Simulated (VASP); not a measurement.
# BN (C2) in VASP: further runs, part 2 of 2

VASP 6.6.1. The steps go on from the part before.

**3. Single point, LDA (engineering shear strain xz -0.1000, normal strain along z +0.0700)**

INCAR reads:

```
PREC = Accurate
ENCUT = 600
EDIFF = 1E-6
ISMEAR = 0
SIGMA = 0.05
LREAL = False
LASPH = True
NELM = 120
ALGO = Normal
ISIF = 2
LWAVE = False
LCHARG = True
LELF = True
LVHAR = True
NBANDS = 11
GGA_COMPAT = False
```

KPOINTS reads:

```
regular mesh
0
Gamma
  12 12 12
```

POSCAR reads:

```
BN
1.0
   -0.0894998886      1.9152976156      1.7899977716
    1.7899977716     -0.0894998886      1.7899977716
    1.7004978830      1.8257977270      0.0000000000
B N
1 1
Direct
    0.0000000000      0.0000000000      0.0000000000
    0.7500000000      0.7500000000      0.7500000000
```

Potentials or basis: VASP PAW LDA potentials, release 64 (B, N).

Run with:

```bash
$ cat potpaw_LDA.64/B/POTCAR potpaw_LDA.64/N/POTCAR > POTCAR
$ mpirun -np 1 vasp_std > vasp.out
```

OUTCAR:

```text
PREC = Accurate
   ENCUT = 600
   EDIFF = 1E-6
   ISMEAR = 0
   LREAL = False
   LASPH = True
   NELM = 120
   ISIF = 2

 ion  position               nearest neighbor table
   1  0.000  0.000  0.000-   2 1.54   2 1.54   2 1.64   2 1.64
   2  0.750  0.750  0.750-   1 1.54   1 1.54   1 1.64   1 1.64

  LATTYP: Found a base centered monoclinic cell.
 ALAT       =     3.5844677443
 B/A-ratio  =     0.9987523389
 C/A-ratio  =     0.6960701945
 COS(beta)  =    -0.6441578104

  Lattice vectors:

 A1 = (  -1.7899977716,   0.0894998886,  -1.7899977716)
 A2 = (  -1.7899977716,   0.0894998886,   1.7899977716)
 A3 = (   1.7004978830,   1.8257977270,   0.0000000000)

Analysis of symmetry for initial positions (statically):
=====================================================================
 Subroutine PRICEL returns:
 Original cell was already a primitive cell.

 Routine SETGRP: Setting up the symmetry group for a
 base centered monoclinic supercell.

 Subroutine GETGRP returns: Found  2 space group operations
 (whereof  2 operations were pure point group operations)
 out of a pool of  4 trial point group operations.

The static configuration has the point symmetry C_2 .

Analysis of symmetry for dynamics (positions and initial velocities):
=====================================================================
 Subroutine PRICEL returns:
 Original cell was already a primitive cell.

 Routine SETGRP: Setting up the symmetry group for a
 base centered monoclinic supercell.

 Subroutine GETGRP returns: Found  2 space group operations
 (whereof  2 operations were pure point group operations)
 out of a pool of  4 trial point group operations.

The dynamic configuration has the point symmetry C_2 .

 Subroutine INISYM returns: Found  2 space group operations
 (whereof  2 operations are pure point group operations),
 and found     1 'primitive' translations

----------------------------------------------------------------------------------------

                                     Primitive cell

  volume of cell :      12.2449

  direct lattice vectors                    reciprocal lattice vectors
    -0.089499889  1.915297616  1.789997772    -0.266900755  0.248584036  0.279329957
     1.789997772 -0.089499889  1.789997772     0.266900755 -0.248584036  0.279329957
     1.700497883  1.825797727  0.000000000     0.293067496  0.274750777 -0.279329957

  length of vectors
     2.623064469  2.533020781  2.495041160     0.459407511  0.459407511  0.489287003

  position of ions in fractional coordinates (direct lattice)
     0.000000000  0.000000000  0.000000000
     0.750000000  0.750000000  0.750000000

  ion indices of the primitive-cell ions
   primitive index   ion index
                 1           1
                 2           2

----------------------------------------------------------------------------------------

 KPOINTS: regular mesh

Automatic generation of k-mesh.
 Grid dimensions read from file:
 generate k-points for:   12   12   12

 Generating k-lattice:

  Cartesian coordinates                     Fractional coordinates (reciprocal lattice)
    -0.022241730  0.020715336  0.023277496     0.083333333  0.000000000  0.000000000
[... 39 lines left out ...]
 -0.416667  0.166667 -0.000000      4.000000
 [... further k-points ...]
   k-points           NKPTS =    476   k-points in BZ     NKDIM =    476   number of bands    NBANDS=     11
   number of dos      NEDOS =    301   number of ions     NIONS =      2
   total plane-waves  NPLWV =   9600
   dimension x,y,z NGX =    24 NGY =   20 NGZ =   20
   dimension x,y,z NGXF=    48 NGYF=   40 NGZF=   40
   ions per type =               1   1
   NGX,Y,Z   is equivalent  to a cutoff of  15.21, 13.13, 13.33 a.u.
   NGXF,Y,Z  is equivalent  to a cutoff of  30.42, 26.25, 26.65 a.u.
 SYSTEM =  unknown system
   PREC   = accura    normal or accurate (medium, high low for compatibility)
   ISTART =      0    job   : 0-new  1-cont  2-samecut
   ICHARG =      2    charge: 1-file 2-atom 10-const
   ISPIN  =      1    spin polarized calculation?
   LNONCOLLINEAR =      F non collinear calculations
   LSORBIT =      F    spin-orbit coupling
   LASPH  =      T    aspherical Exc in radial PAW
   ENCUT  =  600.0 eV  44.10 Ry    6.64 a.u.   5.24  5.06  4.98*2*pi/ulx,y,z
   NELM   =    120;   NELMIN=  2; NELMDL= -5     # of ELM steps
   EDIFF  = 0.1E-05   stopping-criterion for ELM
   LREAL  =      F    real-space projection
   EDIFFG = 0.1E-04   stopping-criterion for IOM
   NSW    =      0    number of steps for IOM
   IBRION =     -1    ionic relax: 0-MD 1-quasi-New 2-CG
   NFREE  =      0    steps in history (QN), initial steepest desc. (CG)
   ISIF   =      2    stress and relaxation
   ISYM   =      2    0-nonsym 1-usesym 2-fastsym
   POTIM  = 0.5000    time-step for ionic-motion
   TEBEG  =    0.0;   TEEND  =   0.0 temperature during run
   PSTRESS=    0.0 pullay stress
   NELECT =       8.0000    total number of electrons
   NUPDOWN=      -1.0000    fix difference up-down
   EMIN   =  10.00;   EMAX   =-10.00  energy-range for DOS
   EFERMI =   0.00;   METHOD = LEGACY
   ISMEAR =     0;   SIGMA  =   0.05  broadening in eV -4-tet -1-fermi 0-gaus
   EFERMI_NEDOS =   21; number of points for ismear=-14 and -15
   IALGO  =     38    algorithm
   IMIX   =      4    mixing-type and parameters
     AMIX     =   0.40;   BMIX     =  1.00
     AMIX_MAG =   1.60;   BMIX_MAG =  1.00
  volume/ion in A,a.u.               =       6.12        41.32
  Fermi-wavevector in a.u.,A,eV,Ry     =   1.420539  2.684429 27.455604  2.017930
  Thomas-Fermi vector in A             =   2.541443
   LORBIT       =      0    0 simple, 1 ext, 2 COOP (PROOUT), +10 PAW based schemes
   GGA     = CA    functional components
   LHFCALC =     F    Hartree Fock is set to
   AEXX    =    0.0000 exact exchange contribution
   IVDW    =     0    specifies the selected vdW correction
   LEPSILON=     F    determine dielectric tensor
   LRPA    =     F    only Hartree local field effects (RPA)
 non-spin polarized calculation
 Gauss-broadening in eV      SIGMA  =   0.05
  energy-cutoff  :      600.00
  volume of cell :       12.24
 maximum number of plane-waves:       423
 NGX is ok and might be reduce to    24

 number of electron       7.9999999 magnetization

 Free energy of the ion-electron system (eV)
  ---------------------------------------------------
  ext. energy  EPLUGINS =         0.00000000
  ---------------------------------------------------
  free energy    TOTEN  =       -19.15235998 eV

  energy without entropy =      -19.15235998  energy(sigma->0) =      -19.15235998

 E-fermi :   7.4629     XC(G=0): -12.9322

 val. band max:        7.2184750530   @ k =   0.0000   0.0000   0.0000
 cond. band min:      10.4432971759   @ k =   0.5000   0.5000   0.0000
 fundamental gap:      3.2248221229
 Fermi energy:         7.4628680880

 k-point     1 :       0.0000    0.0000    0.0000
  band No.  band energies     occupation
      1     -12.7359      2.00000
      2       6.4917      2.00000
      3       7.0863      2.00000
      4       7.2185      2.00000
      5      14.1098      0.00000
      6      14.3877      0.00000
      7      16.9012      0.00000
      8      18.1259      0.00000
      9      30.8580      0.00000
     10      32.3169      0.00000
     11      32.5052      0.00000
[... 309 lines left out ...]
 k-point    24 :      -0.4167    0.1667   -0.0000
  band No.  band energies     occupation
      1      -8.6723      2.00000
      2      -2.7698      2.00000
      3       3.3769      2.00000
      4       4.6926      2.00000
      5      16.3007      0.00000
      6      18.5303      0.00000
      7      20.2674      0.00000
      8      21.1021      0.00000
      9      26.6352      0.00000
     10      32.0121      0.00000
     11      33.0923      0.00000

 [... further k-points ...]

------------------------ aborting loop because EDIFF is reached ----------------------------------------

  FORCE on cell =-STRESS in cart. coord.  units (eV):
  Direction    XX          YY          ZZ          XY          YZ          ZX
  --------------------------------------------------------------------------------------
  -------------------------------------------------------------------------------------
  Total       -0.2896721     -3.5686772     -0.5958897      2.8527223      0.0000000      0.0000000
  in kB      -37.9019740   -466.9415289    -77.9688513    373.2628136      0.0000000      0.0000000
  external PRESSURE =    -194.2707847 kB  Pullay stress =       0.0000000 kB

 VOLUME and BASIS-vectors are now :
 -----------------------------------------------------------------------------
  energy-cutoff  :      600.00
  volume of cell :       12.24
      direct lattice vectors                 reciprocal lattice vectors
    -0.089499889  1.915297616  1.789997772    -0.266900755  0.248584036  0.279329957
     1.789997772 -0.089499889  1.789997772     0.266900755 -0.248584036  0.279329957
     1.700497883  1.825797727  0.000000000     0.293067496  0.274750777 -0.279329957

 POSITION                                       TOTAL-FORCE (eV/Angst)
 -----------------------------------------------------------------------------------
      0.00000      0.00000      0.00000         0.000000      0.000000     -0.012376
      2.55075      2.73870      2.68500         0.000000     -0.000000      0.012376
 -----------------------------------------------------------------------------------
    total drift:                               -0.000001     -0.000001      0.000170

  FREE ENERGIE OF THE ION-ELECTRON SYSTEM (eV)
  ---------------------------------------------------
  free  energy   TOTEN  =       -19.1523599789 eV

  energy  without entropy=      -19.1523599789  energy(sigma->0) =      -19.15235998
```

Run time: 30 s. Hardware: 1 thread of Intel Xeon Platinum 8375C at 2.90GHz (Ice Lake), shared host; peak memory 0.18 GiB.

What came out:

```
Free energy            : -19.1524 eV
Pressure               : -19.4 GPa
Largest force          : 0.012 eV/Å
Band gap on the k mesh : 3.22 eV (least direct gap 6.89 eV)
```

Forces in eV/Å, atoms in the order of the input:
```
B    0.000  0.000 -0.012
N    0.000  0.000  0.012
```

Stress tensor (GPa, compression positive):
```
 -3.79  37.33   0.00
 37.33 -46.69   0.00
  0.00   0.00  -7.80
```

Caveat: the cell differs from its parent crystal (engineering shear strain xz -0.1000, normal strain along z +0.0700); the stress differs along the axes, from -47 to -4 GPa.

**4. Single point, LDA (engineering shear strain xz -0.2000, normal strain along z +0.0700)**

INCAR reads:

```
SYSTEM = BN
PREC = Accurate
ENCUT = 600
EDIFF = 1E-6
ISMEAR = 0
SIGMA = 0.05
LREAL = .False.
LASPH = .True.
NELM = 120
ALGO = Normal
ISIF = 2
LWAVE = .False.
LCHARG = .False.
GGA = CA
NBANDS = 11
GGA_COMPAT = .False.
```

KPOINTS reads:

```
regular mesh
0
Gamma
  12 12 12
  0 0 0
```

POSCAR reads:

```
BN
1.0
   -0.1789997772      1.9152976156      1.7899977716
    1.7899977716     -0.1789997772      1.7899977716
    1.6109979944      1.7362978385      0.0000000000
B N
1 1
Direct
    0.0000000000      0.0000000000      0.0000000000
    0.7500000000      0.7500000000      0.7500000000
```

Run with:

```bash
$ cat potpaw_LDA.64/B/POTCAR potpaw_LDA.64/N/POTCAR > POTCAR
$ mpirun -np 1 vasp_std > vasp.out
```

Run time: 30 s. Hardware: 1 thread of Intel Xeon Platinum 8375C at 2.90GHz (Ice Lake), shared host; peak memory 0.18 GiB.

The run converged. Its results:

* Free energy: -18.7391 eV
* Pressure: -7.4 GPa
* Largest force: 0.069 eV/Å
* Band gap on the k mesh: 2.17 eV (least direct gap 5.16 eV)

Forces on the atoms (eV/Å):
```
B    0.000  0.000  0.069
N    0.000  0.000 -0.069
```

Stress tensor (GPa, compression positive):
```
 11.31  77.18   0.00
 77.18 -28.68   0.00
  0.00   0.00  -4.80
```

Levels at points of the mesh, in eV from the valence-band top:
```
           k point  band 2  band 3  band 4  band 5  band 6  band 7
(0.00, 0.00, 0.00)   -0.81   -0.57    0.00    5.16    6.03   11.04
(0.50, 0.00, 0.00)  -11.03   -1.87   -1.10    8.14   11.15   12.91
(0.50, 0.50, 0.00)   -8.75   -6.93   -3.56    2.17   10.52   16.35
(0.00, 0.00, 0.50)  -10.57   -3.46   -2.31    6.33    8.73   11.65
(0.50, 0.00, 0.50)   -9.77   -4.44   -4.32    4.78    9.69   14.40
(0.00, 0.50, 0.50)   -8.90   -5.32   -5.13    3.60    8.18   14.38
```

Caveat: the cell differs from its parent crystal (engineering shear strain xz -0.2000, normal strain along z +0.0700); the stress differs along the axes, from -29 to 11 GPa. A k mesh can miss the band edges.

**5. Overview**

| cell | gap on the mesh (eV) | pressure (GPa) | largest force (eV/Å) |
| --- | --- | --- | --- |
| a = 2.593, b = 2.533, c = 2.465 Å, angles 62.5, 60.0, 64.0°, 2 atoms | 3.38 | -11.9 | 0.09 |
| a = 2.623, b = 2.533, c = 2.495 Å, angles 62.9, 59.3, 64.4°, 2 atoms | 3.22 | -19.4 | 0.01 |
| a = 2.628, b = 2.538, c = 2.369 Å, angles 64.7, 60.8, 67.6°, 2 atoms | 2.17 | -7.4 | 0.07 |

Alike in all rows: task single point; level LDA; potentials or basis VASP PAW LDA potentials, release 64 (B, N); no spin polarisation; k mesh 12 × 12 × 12; cutoff (eV) 600; smearing gaussian 0.05 eV.

Caveats: the stress differs along the axes, from -30 to -1 GPa (at least some runs); the stress differs along the axes, from -47 to -4 GPa (at least some runs); the stress differs along the axes, from -29 to 11 GPa (at least some runs).

Absolute energies hang on the potentials; compare differences alone.
